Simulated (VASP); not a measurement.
# Ti4H in VASP: relaxation of the atoms with PBEsol

Aim: the relaxation of the atoms of Ti4H with PBEsol.

All numbers are computed with VASP 6.6.1; they aren't measurements. Logs are shortened: lines on timing, memory, paths and dates and some standing lists are left out, and cuts for length are marked.

**1. The cell of the first run**

The cell holds a slab with vacuum, 5 atoms: a = 2.868 Å, b = 2.868 Å, c = 26.025 Å, α = 90.00°, β = 90.00°, γ = 120.00°.

**2. Relaxation of the atoms, PBEsol**

Contents of INCAR:

```
SYSTEM = Ti4H
  PREC = Accurate
  ENCUT = 520
  EDIFF = 1E-6
  ISMEAR = 0
  SIGMA = 0.1
  LREAL = .False.
  LASPH = .True.
  NELM = 60
  ALGO = Normal
  ISIF = 2
  LWAVE = .False.
  LCHARG = .False.
  LDIPOL = .True.
  IDIPOL = 3
  DIPOL = 0.5 0.5 0.494
  GGA = PS
  IBRION = 2
  NSW = 90
  EDIFFG = -0.03
```

Contents of KPOINTS:

```
regular mesh
0
Gamma
  12 12 1
  0 0 0
```

Contents of POSCAR:

```
Ti4H
1.0
    2.8679135959      0.0000000000      0.0000000000
   -1.4339567980      2.4836860299      0.0000000000
    0.0000000000      0.0000000000     26.0249249364
Ti H
4 1
Selective dynamics
Direct
    0.6666666667      0.3333333333      0.3266099719  F F F
    0.3333333333      0.6666666667      0.4165868556  F F F
    0.0000000000      0.0000000000      0.5080269179  T T T
    0.6666666667      0.3333333333      0.5921085105  T T T
    0.3333333333      0.6666666667      0.6289962250  T T T
```

Potentials or basis: VASP PAW PBE potentials, release 64 (Ti_sv, H).

Run with:

```
> cat potpaw_PBE.64/Ti_sv/POTCAR potpaw_PBE.64/H/POTCAR > POTCAR
> mpirun -np 1 vasp_std > vasp.out
```

OUTCAR:

```text
SYSTEM = Ti4H
   PREC = Accurate
   ENCUT = 520
   EDIFF = 1E-6
   ISMEAR = 0
   LREAL = .False.
   LASPH = .True.
   NELM = 60
   ISIF = 2
   GGA = PS
   IBRION = 2
   NSW = 90
   EDIFFG = -0.03

 ion  position               nearest neighbor table
   1  0.667  0.333  0.327-   2 2.87   2 2.87   2 2.87
   2  0.333  0.667  0.417-   1 2.87   1 2.87   1 2.87   3 2.90   3 2.90   3 2.90
   3  0.000  0.000  0.508-   4 2.74   4 2.74   4 2.74   2 2.90   2 2.90   2 2.90
   4  0.667  0.333  0.592-   3 2.74   3 2.74   3 2.74
   5  0.333  0.667  0.629-

  LATTYP: Found a hexagonal cell.
 ALAT       =     2.8679135959
 C/A-ratio  =     9.0745149971

  Lattice vectors:

 A1 = (   2.8679135959,   0.0000000000,   0.0000000000)
 A2 = (  -1.4339567980,   2.4836860299,   0.0000000000)
 A3 = (   0.0000000000,   0.0000000000,  26.0249249364)

Analysis of symmetry for initial positions (statically):
=====================================================================
 Subroutine PRICEL returns:
 Original cell was already a primitive cell.

 Routine SETGRP: Setting up the symmetry group for a
 hexagonal supercell.

 Subroutine GETGRP returns: Found  6 space group operations
 (whereof  6 operations were pure point group operations)
 out of a pool of 24 trial point group operations.

The static configuration has the point symmetry C_3v.

Analysis of symmetry for dynamics (positions and initial velocities):
=====================================================================
 Subroutine PRICEL returns:
 Original cell was already a primitive cell.

 Routine SETGRP: Setting up the symmetry group for a
 hexagonal supercell.

 Subroutine GETGRP returns: Found  6 space group operations
 (whereof  6 operations were pure point group operations)
 out of a pool of 24 trial point group operations.

The dynamic configuration has the point symmetry C_3v.

Analysis of constrained symmetry for selective dynamics:
=====================================================================
 Subroutine PRICEL returns:
 Original cell was already a primitive cell.

 Routine SETGRP: Setting up the symmetry group for a
 hexagonal supercell.

 Subroutine GETGRP returns: Found  6 space group operations
 (whereof  6 operations were pure point group operations)
 out of a pool of 24 trial point group operations.

The constrained configuration has the point symmetry C_3v.

 Subroutine INISYM returns: Found  6 space group operations
 (whereof  6 operations are pure point group operations),
 and found     1 'primitive' translations

----------------------------------------------------------------------------------------

                                     Primitive cell

  volume of cell :     185.3755

  direct lattice vectors                    reciprocal lattice vectors
     2.867913596  0.000000000  0.000000000     0.348685540  0.201313690  0.000000000
    -1.433956798  2.483686030  0.000000000     0.000000000  0.402627380  0.000000000
     0.000000000  0.000000000 26.024924936     0.000000000  0.000000000  0.038424703

  length of vectors
     2.867913596  2.867913596 26.024924936     0.402627380  0.402627380  0.038424703

  position of ions in fractional coordinates (direct lattice)
     0.666666667  0.333333333  0.326609972
     0.333333333  0.666666667  0.416586856
     0.000000000  0.000000000  0.508026918
     0.666666667  0.333333333  0.592108510
     0.333333333  0.666666667  0.628996225

  ion indices of the primitive-cell ions
   primitive index   ion index
                 1           1
                 2           2
                 3           3
                 4           4
                 5           5

[... 32 lines left out ...]
  0.333333 -0.000000  0.000000      6.000000
  0.416667 -0.000000  0.000000      6.000000
[... 11 lines left out ...]
  0.333333  0.250000  0.000000     12.000000
  0.333333  0.333333  0.000000      2.000000
   k-points           NKPTS =     19   k-points in BZ     NKDIM =     19   number of bands    NBANDS=     29
   number of dos      NEDOS =    301   number of ions     NIONS =      5
   total plane-waves  NPLWV = 112896
   dimension x,y,z NGX =    24 NGY =   24 NGZ =  196
   dimension x,y,z NGXF=    48 NGYF=   48 NGZF=  392
   ions per type =               4   1
   NGX,Y,Z   is equivalent  to a cutoff of  13.91, 13.91, 12.52 a.u.
   NGXF,Y,Z  is equivalent  to a cutoff of  27.82, 27.82, 25.04 a.u.
 SYSTEM =  Ti4H
   PREC   = accura    normal or accurate (medium, high low for compatibility)
   ISTART =      0    job   : 0-new  1-cont  2-samecut
   ICHARG =      2    charge: 1-file 2-atom 10-const
   ISPIN  =      1    spin polarized calculation?
   LNONCOLLINEAR =      F non collinear calculations
   LSORBIT =      F    spin-orbit coupling
   LASPH  =      T    aspherical Exc in radial PAW
   ENCUT  =  520.0 eV  38.22 Ry    6.18 a.u.   5.33  5.33 48.39*2*pi/ulx,y,z
   NELM   =     60;   NELMIN=  2; NELMDL= -5     # of ELM steps
   EDIFF  = 0.1E-05   stopping-criterion for ELM
   LREAL  =      F    real-space projection
   EDIFFG = -.3E-01   stopping-criterion for IOM
   NSW    =     90    number of steps for IOM
   IBRION =      2    ionic relax: 0-MD 1-quasi-New 2-CG
   NFREE  =      1    steps in history (QN), initial steepest desc. (CG)
   ISIF   =      2    stress and relaxation
   ISYM   =      2    0-nonsym 1-usesym 2-fastsym
   POTIM  = 0.5000    time-step for ionic-motion
   TEBEG  =    0.0;   TEEND  =   0.0 temperature during run
   PSTRESS=    0.0 pullay stress
   NELECT =      49.0000    total number of electrons
   NUPDOWN=      -1.0000    fix difference up-down
   EMIN   =  10.00;   EMAX   =-10.00  energy-range for DOS
   EFERMI =   0.00;   METHOD = LEGACY
   ISMEAR =     0;   SIGMA  =   0.10  broadening in eV -4-tet -1-fermi 0-gaus
   EFERMI_NEDOS =   21; number of points for ismear=-14 and -15
   IALGO  =     38    algorithm
   IMIX   =      4    mixing-type and parameters
     AMIX     =   0.40;   BMIX     =  1.00
     AMIX_MAG =   1.60;   BMIX_MAG =  1.00
  volume/ion in A,a.u.               =      37.08       250.20
  Fermi-wavevector in a.u.,A,eV,Ry     =   1.050645  1.985432 15.018866  1.103855
  Thomas-Fermi vector in A             =   2.185657
   LORBIT       =      0    0 simple, 1 ext, 2 COOP (PROOUT), +10 PAW based schemes
   GGA     = PS    functional components
   LHFCALC =     F    Hartree Fock is set to
   AEXX    =    0.0000 exact exchange contribution
   IVDW    =     0    specifies the selected vdW correction
   LEPSILON=     F    determine dielectric tensor
   LRPA    =     F    only Hartree local field effects (RPA)
 conjugate gradient relaxation of ions
 non-spin polarized calculation
 Gauss-broadening in eV      SIGMA  =   0.10
  energy-cutoff  :      520.00
  volume of cell :      185.38
 maximum number of plane-waves:      5023
 NGX is ok and might be reduce to    24

--------------------------------------- Ionic step        1  -------------------------------------------

 number of electron      49.0000003 magnetization

 Free energy of the ion-electron system (eV)
  ---------------------------------------------------
  ext. energy  EPLUGINS =         0.00000000
  ---------------------------------------------------
  free energy    TOTEN  =       -35.74558247 eV

  energy without entropy =      -35.71037322  energy(sigma->0) =      -35.72797784

------------------------ aborting loop because EDIFF is reached ----------------------------------------

  FORCE on cell =-STRESS in cart. coord.  units (eV):
  Direction    XX          YY          ZZ          XY          YZ          ZX
  --------------------------------------------------------------------------------------
  -------------------------------------------------------------------------------------
  Total       -0.0119542     -0.0119542     -0.2916295      0.0000000      0.0000000     -0.0000000
  in kB       -0.1033183     -0.1033183     -2.5205182      0.0000000      0.0000000     -0.0000000
  external PRESSURE =      -0.9090516 kB  Pullay stress =       0.0000000 kB
[... 106 lines left out ...]
 number of electron      49.0000007 magnetization

------------------------ aborting loop because EDIFF is reached ----------------------------------------

 vacuum level on the upper side and lower side of the slab       (xc-potential included)        -0.096        -0.028

  FORCE on cell =-STRESS in cart. coord.  units (eV):
  Direction    XX          YY          ZZ          XY          YZ          ZX
  --------------------------------------------------------------------------------------
  -------------------------------------------------------------------------------------
  Total       -0.3440729     -0.3440729     -0.5997687      0.0000000     -0.0000000      0.0000000
  in kB       -2.9737795     -2.9737795     -5.1837268      0.0000000     -0.0000000      0.0000000
  external PRESSURE =      -3.7104286 kB  Pullay stress =       0.0000000 kB
[... 98 lines left out ...]
  FREE ENERGIE OF THE ION-ELECTRON SYSTEM (eV)
  ---------------------------------------------------
  free  energy   TOTEN  =       -35.7616164827 eV

  energy  without entropy=      -35.7249243006  energy(sigma->0) =      -35.74327039

 dipolmoment           0.000000      0.000000      0.001724 electrons x Angstroem

--------------------------------------- Ionic step        7  -------------------------------------------

 number of electron      49.0000005 magnetization

 dipolmoment           0.000000      0.000000     -0.002691 electrons x Angstroem

 Free energy of the ion-electron system (eV)
  ---------------------------------------------------
  ext. energy  EPLUGINS =         0.00000000
  ---------------------------------------------------
  free energy    TOTEN  =       -35.76313402 eV

  energy without entropy =      -35.72665500  energy(sigma->0) =      -35.74489451

 E-fermi :   0.3061     XC(G=0):  -5.1304

 val. band max:        0.2916566856   @ k =   0.1667  -0.0000   0.0000
 cond. band min:       0.3064066113   @ k =   0.1667   0.0833   0.0000
 fundamental gap:      0.0147499257
 Fermi energy:         0.3060974050

 k-point     1 :       0.0000    0.0000    0.0000
  band No.  band energies     occupation
      1     -56.3123      2.00000
      2     -56.2915      2.00000
      3     -56.0585      2.00000
      4     -55.9592      2.00000
      5     -32.9114      2.00000
      6     -32.7787      2.00000
[... 597 lines left out ...]
     28       0.4885      0.00990
     29       0.5923      0.00005

------------------------ aborting loop because EDIFF is reached ----------------------------------------

 vacuum level on the upper side and lower side of the slab       (xc-potential included)        -0.041         0.027

  FORCE on cell =-STRESS in cart. coord.  units (eV):
  Direction    XX          YY          ZZ          XY          YZ          ZX
  --------------------------------------------------------------------------------------
  -------------------------------------------------------------------------------------
  Total       -0.4186653     -0.4186653     -0.8818065      0.0000000      0.0000000     -0.0000000
  in kB       -3.6184723     -3.6184723     -7.6213456      0.0000000      0.0000000     -0.0000000
  external PRESSURE =      -4.9527634 kB  Pullay stress =       0.0000000 kB
[... 20 lines left out ...]
  FREE ENERGIE OF THE ION-ELECTRON SYSTEM (eV)
  ---------------------------------------------------
  free  energy   TOTEN  =       -35.7631340173 eV

  energy  without entropy=      -35.7266549981  energy(sigma->0) =      -35.74489451

 reached required accuracy - stopping structural energy minimisation

 vacuum level on the upper side and lower side of the slab         4.873         4.952
```

It took 6.8 min on 1 thread of Intel Xeon 6975P-C (Granite Rapids), shared host; peak memory 0.37 GiB.

What came out:

| Item | Value |
| --- | --- |
| Free energy | -35.7631 eV |
| Energy gained by relaxing | 3.5 meV/atom |
| Ionic steps | 7 |
| Band gap on the k mesh | zero (an odd number of electrons rules out a gap without spin polarisation) |

The path:
```csv
step,energy change (eV),largest force on free atoms (eV/Å),pressure (GPa)
1,0.0000,0.3195,-0.09
2,-0.0063,0.2467,-0.16
3,-0.0144,0.1079,-0.34
4,-0.0151,0.0478,-0.37
5,-0.0154,0.0824,-0.40
6,-0.0160,0.0678,-0.43
7,-0.0176,0.0287,-0.50
```

Final structure:
```
CELL_PARAMETERS angstrom
2.86791 0.00000 0.00000
-1.43396 2.48369 0.00000
0.00000 0.00000 26.02492
ATOMIC_POSITIONS crystal
Ti 0.66667 0.33333 0.32661
Ti 0.33333 0.66667 0.41659
Ti 0.00000 0.00000 0.50721
Ti 0.66667 0.33333 0.59281
H 0.33333 0.66667 0.63262
```

Caveat: the PAW data sets were made with another functional, which shifts forces and pressure a little.
